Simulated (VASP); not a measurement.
# Al (Fm-3m) in VASP: single point with PBE+D3(BJ)

Aim: the single point of Al with PBE+D3(BJ).

All numbers are computed with VASP 6.6.1; they aren't measurements. Logs are shortened: lines on timing, memory, paths and dates and some standing lists are left out, and cuts for length are marked.

**1. The cell of the first run**

Symmetry: Fm-3m, No. 225, cubic system. The conventional cell has a = 4.048 Å, b = 4.048 Å, c = 4.048 Å, α = 90.00°, β = 90.00°, γ = 90.00°. Within 3.8 Å of Al (site symmetry m-3m) lie 12 Al at 2.86 Å.

**2. Single point, PBE+D3(BJ)**

The input, INCAR:

```
SYSTEM = Al
PREC = Accurate
ENCUT = 500
EDIFF = 1E-6
ISMEAR = 0
SIGMA = 0.1
LREAL = .FALSE.
LASPH = .TRUE.
NELM = 120
ALGO = Normal
ISIF = 2
LWAVE = .FALSE.
LCHARG = .FALSE.
GGA = PE
IVDW = 12
NBANDS = 8
GGA_COMPAT = .FALSE.
```

The input, KPOINTS:

```
Automatic mesh
0
G
  8 8 8
  0 0 0
```

The input, POSCAR:

```
Al
1.0
    0.0000000000      2.0239800000      2.0239800000
    2.0239800000      0.0000000000      2.0239800000
    2.0239800000      2.0239800000      0.0000000000
Al
1
Direct
    0.0000000000      0.0000000000      0.0000000000
```

Potentials or basis: VASP PAW PBE potentials, release 64 (Al).

Launch:

```console
> cat potpaw_PBE.64/Al/POTCAR > POTCAR
> mpirun -np 1 vasp_std > vasp.out
```

OUTCAR:

```text
SYSTEM = Al
   PREC = Accurate
   ENCUT = 500
   EDIFF = 1E-6
   ISMEAR = 0
   LREAL = .FALSE.
   LASPH = .TRUE.
   NELM = 120
   ISIF = 2
   GGA = PE
   IVDW = 12
 IVDW          = 12

 ion  position               nearest neighbor table
   1  0.000  0.000  0.000-

  LATTYP: Found a face centered cubic cell.
 ALAT       =     4.0479600000

  Lattice vectors:

 A1 = (   0.0000000000,   2.0239800000,   2.0239800000)
 A2 = (   2.0239800000,   0.0000000000,   2.0239800000)
 A3 = (   2.0239800000,   2.0239800000,   0.0000000000)

Analysis of symmetry for initial positions (statically):
=====================================================================
 Subroutine PRICEL returns:
 Original cell was already a primitive cell.

 Routine SETGRP: Setting up the symmetry group for a
 face centered cubic supercell.

 Subroutine GETGRP returns: Found 48 space group operations
 (whereof 48 operations were pure point group operations)
 out of a pool of 48 trial point group operations.

The static configuration has the point symmetry O_h .

Analysis of symmetry for dynamics (positions and initial velocities):
=====================================================================
 Subroutine PRICEL returns:
 Original cell was already a primitive cell.

 Routine SETGRP: Setting up the symmetry group for a
 face centered cubic supercell.

 Subroutine GETGRP returns: Found 48 space group operations
 (whereof 48 operations were pure point group operations)
 out of a pool of 48 trial point group operations.

The dynamic configuration has the point symmetry O_h .

 Subroutine INISYM returns: Found 48 space group operations
 (whereof 48 operations are pure point group operations),
 and found     1 'primitive' translations

----------------------------------------------------------------------------------------

                                     Primitive cell

  volume of cell :      16.5824

  direct lattice vectors                    reciprocal lattice vectors
     0.000000000  2.023980000  2.023980000    -0.247038014  0.247038014  0.247038014
     2.023980000  0.000000000  2.023980000     0.247038014 -0.247038014  0.247038014
     2.023980000  2.023980000  0.000000000     0.247038014  0.247038014 -0.247038014

  length of vectors
     2.862339966  2.862339966  2.862339966     0.427882392  0.427882392  0.427882392

  position of ions in fractional coordinates (direct lattice)
     0.000000000  0.000000000  0.000000000

  ion indices of the primitive-cell ions
   primitive index   ion index
                 1           1

----------------------------------------------------------------------------------------

 KPOINTS: Automatic mesh

Automatic generation of k-mesh.
 Grid dimensions read from file:
 generate k-points for:    8    8    8

 Generating k-lattice:

  Cartesian coordinates                     Fractional coordinates (reciprocal lattice)
    -0.030879752  0.030879752  0.030879752     0.125000000  0.000000000  0.000000000
     0.030879752 -0.030879752  0.030879752     0.000000000  0.125000000  0.000000000
     0.030879752  0.030879752 -0.030879752     0.000000000  0.000000000  0.125000000

  Length of vectors
     0.053485299  0.053485299  0.053485299

  Shift w.r.t. Gamma in fractional coordinates (k-lattice)
     0.000000000  0.000000000  0.000000000

 Subroutine IBZKPT returns following result:
 ===========================================

 Found     29 irreducible k-points:

 Following reciprocal coordinates:
            Coordinates               Weight
  0.000000  0.000000  0.000000      1.000000
  0.125000  0.000000  0.000000      8.000000
  0.250000  0.000000  0.000000      8.000000
  0.375000  0.000000  0.000000      8.000000
  0.500000  0.000000  0.000000      4.000000
  0.125000  0.125000  0.000000      6.000000
[... 16 lines left out ...]
  0.500000  0.250000  0.125000     48.000000
 -0.375000  0.250000  0.125000     24.000000
 [... further k-points ...]
   k-points           NKPTS =     29   k-points in BZ     NKDIM =     29   number of bands    NBANDS=      8
   number of dos      NEDOS =    301   number of ions     NIONS =      1
   total plane-waves  NPLWV =  13824
   dimension x,y,z NGX =    24 NGY =   24 NGZ =   24
   dimension x,y,z NGXF=    48 NGYF=   48 NGZF=   48
   ions per type =               1
   NGX,Y,Z   is equivalent  to a cutoff of  13.94, 13.94, 13.94 a.u.
   NGXF,Y,Z  is equivalent  to a cutoff of  27.88, 27.88, 27.88 a.u.
 SYSTEM =  Al
   PREC   = accura    normal or accurate (medium, high low for compatibility)
   ISTART =      0    job   : 0-new  1-cont  2-samecut
   ICHARG =      2    charge: 1-file 2-atom 10-const
   ISPIN  =      1    spin polarized calculation?
   LNONCOLLINEAR =      F non collinear calculations
   LSORBIT =      F    spin-orbit coupling
   LASPH  =      T    aspherical Exc in radial PAW
   ENCUT  =  500.0 eV  36.75 Ry    6.06 a.u.   5.22  5.22  5.22*2*pi/ulx,y,z
   NELM   =    120;   NELMIN=  2; NELMDL= -5     # of ELM steps
   EDIFF  = 0.1E-05   stopping-criterion for ELM
   LREAL  =      F    real-space projection
   EDIFFG = 0.1E-04   stopping-criterion for IOM
   NSW    =      0    number of steps for IOM
   IBRION =     -1    ionic relax: 0-MD 1-quasi-New 2-CG
   NFREE  =      0    steps in history (QN), initial steepest desc. (CG)
   ISIF   =      2    stress and relaxation
   ISYM   =      2    0-nonsym 1-usesym 2-fastsym
   POTIM  = 0.5000    time-step for ionic-motion
   TEBEG  =    0.0;   TEEND  =   0.0 temperature during run
   PSTRESS=    0.0 pullay stress
   NELECT =       3.0000    total number of electrons
   NUPDOWN=      -1.0000    fix difference up-down
   EMIN   =  10.00;   EMAX   =-10.00  energy-range for DOS
   EFERMI =   0.00;   METHOD = LEGACY
   ISMEAR =     0;   SIGMA  =   0.10  broadening in eV -4-tet -1-fermi 0-gaus
   EFERMI_NEDOS =   21; number of points for ismear=-14 and -15
   IALGO  =     38    algorithm
   IMIX   =      4    mixing-type and parameters
     AMIX     =   0.40;   BMIX     =  1.00
     AMIX_MAG =   1.60;   BMIX_MAG =  1.00
  volume/ion in A,a.u.               =      16.58       111.90
  Fermi-wavevector in a.u.,A,eV,Ry     =   0.925903  1.749704 11.664236  0.857297
  Thomas-Fermi vector in A             =   2.051808
   LORBIT       =      0    0 simple, 1 ext, 2 COOP (PROOUT), +10 PAW based schemes
   GGA     = PE    functional components
   LHFCALC =     F    Hartree Fock is set to
   AEXX    =    0.0000 exact exchange contribution
   IVDW    =    12    specifies the selected vdW correction
   LEPSILON=     F    determine dielectric tensor
   LRPA    =     F    only Hartree local field effects (RPA)
 non-spin polarized calculation
 Gauss-broadening in eV      SIGMA  =   0.10
  energy-cutoff  :      500.00
  volume of cell :       16.58
 maximum number of plane-waves:       444
 NGX is ok and might be reduce to    24

 number of electron       3.0000000 magnetization

 Free energy of the ion-electron system (eV)
  ---------------------------------------------------
  ext. energy  EPLUGINS =         0.00000000
  ---------------------------------------------------
  free energy    TOTEN  =        -3.74148733 eV

  energy without entropy =       -3.73837352  energy(sigma->0) =       -3.73993042

 E-fermi :   8.0085     XC(G=0): -10.1775

 val. band max:        7.6293544085   @ k =  -0.2500   0.3750   0.1250
 cond. band min:       8.0849581032   @ k =   0.5000   0.2500   0.1250
 fundamental gap:      0.4556036947
 Fermi energy:         8.0085283095

 k-point     1 :       0.0000    0.0000    0.0000
  band No.  band energies     occupation
      1      -3.1505      2.00000
      2      20.5415      0.00000
      3      20.5415      0.00000
      4      20.5415      0.00000
      5      21.9961      0.00000
      6      21.9961      0.00000
      7      21.9961      0.00000
      8      24.3807      0.00000

 k-point     2 :       0.1250    0.0000    0.0000
  band No.  band energies     occupation
      1      -2.7276      2.00000
      2      16.2415      0.00000
      3      19.5889      0.00000
      4      19.5889      0.00000
      5      22.6161      0.00000
      6      23.5431      0.00000
      7      23.5431      0.00000
      8      25.5684      0.00000

 k-point     3 :       0.2500    0.0000    0.0000
  band No.  band energies     occupation
      1      -1.4664      2.00000
      2      11.3789      0.00000
      3      18.8216      0.00000
      4      18.8216      0.00000
      5      22.2584      0.00000
      6      22.6598      0.00000
      7      22.6598      0.00000
      8      26.6522      0.00000

 k-point     4 :       0.3750    0.0000    0.0000
  band No.  band energies     occupation
      1       0.6114      2.00000
      2       7.0852      2.00000
      3      18.7297      0.00000
      4      18.7297      0.00000
      5      20.6745      0.00000
      6      20.6745      0.00000
      7      22.3310      0.00000
      8      24.5933      0.00000

 k-point     5 :       0.5000    0.0000    0.0000
  band No.  band energies     occupation
      1       3.3759      2.00000
      2       3.5771      2.00000
      3      19.3075      0.00000
      4      19.3075      0.00000
      5      19.3868      0.00000
      6      19.3868      0.00000
      7      23.0429      0.00000
      8      23.1677      0.00000
[... 177 lines left out ...]
 k-point    22 :       0.3750    0.2500    0.1250
  band No.  band energies     occupation
      1      -0.3548      2.00000
      2      11.7905      0.00000
      3      13.1869      0.00000
      4      16.7020      0.00000
      5      20.0587      0.00000
      6      21.8232      0.00000
      7      24.8473      0.00000
      8      28.1775      0.00000

 k-point    23 :       0.5000    0.2500    0.1250
  band No.  band energies     occupation
      1       1.7057      2.00000
      2       8.0850      0.27975
      3      12.5128      0.00000
      4      14.5688      0.00000
      5      20.6817      0.00000
      6      22.7672      0.00000
      7      24.8966      0.00000
      8      28.8560      0.00000

 k-point    24 :      -0.3750    0.2500    0.1250
  band No.  band energies     occupation
      1       4.4193      2.00000
      2       4.6670      2.00000
      3      12.9107      0.00000
      4      13.3745      0.00000
      5      21.2049      0.00000
      6      21.6387      0.00000
      7      28.1922      0.00000
      8      28.4985      0.00000

 [... further k-points ...]

------------------------ aborting loop because EDIFF is reached ----------------------------------------

 Edisp (eV)   -0.33459

 E8    (eV) :    -0.1496

  FORCE on cell =-STRESS in cart. coord.  units (eV):
  Direction    XX          YY          ZZ          XY          YZ          ZX
  --------------------------------------------------------------------------------------
  -------------------------------------------------------------------------------------
  Total      -0.38530    -0.38530    -0.38530    -0.00000     0.00000    -0.00000
  in kB     -37.22735   -37.22735   -37.22735    -0.00000     0.00000    -0.00000
  external pressure =      -37.23 kB  Pullay stress =        0.00 kB

 VOLUME and BASIS-vectors are now :
 -----------------------------------------------------------------------------
  energy-cutoff  :      500.00
  volume of cell :       16.58
      direct lattice vectors                 reciprocal lattice vectors
     0.000000000  2.023980000  2.023980000    -0.247038014  0.247038014  0.247038014
     2.023980000  0.000000000  2.023980000     0.247038014 -0.247038014  0.247038014
     2.023980000  2.023980000  0.000000000     0.247038014  0.247038014 -0.247038014

 POSITION                                       TOTAL-FORCE (eV/Angst)
 -----------------------------------------------------------------------------------
      0.00000      0.00000      0.00000         0.000000      0.000000      0.000000
 -----------------------------------------------------------------------------------
    total drift:                                0.000000     -0.000000     -0.000000

  FREE ENERGIE OF THE ION-ELECTRON SYSTEM (eV)
  ---------------------------------------------------
  free  energy   TOTEN  =        -4.0760749547 eV

  energy  without entropy=       -4.0729611466  energy(sigma->0) =       -4.07451805
```

It took 5.9 s on 1 thread of Intel Xeon 8481C, shared host; peak memory 0.14 GiB.

Results:

| Property | Result |
| --- | --- |
| Free energy | -4.0761 eV |
| Pressure | -3.7 GPa |
| Band gap on the k mesh | zero (an odd number of electrons rules out a gap without spin polarisation) |
| Dispersion energy per atom | -0.335 eV |

Levels at points of the mesh, in eV from the Fermi level:
```
           k point  band 1  band 2  band 3  band 4  band 5  band 6
(0.00, 0.00, 0.00)  -11.16   12.53   12.53   12.53   13.99   13.99
(0.50, 0.00, 0.00)   -4.63   -4.43   11.30   11.30   11.38   11.38
(0.50, 0.50, 0.00)   -2.97   -1.66    5.20    5.51    5.51    8.96
```

Caveat: the cell stands under tension.

The gap in the log of VASP goes by the Fermi energy; the results here count the filled bands.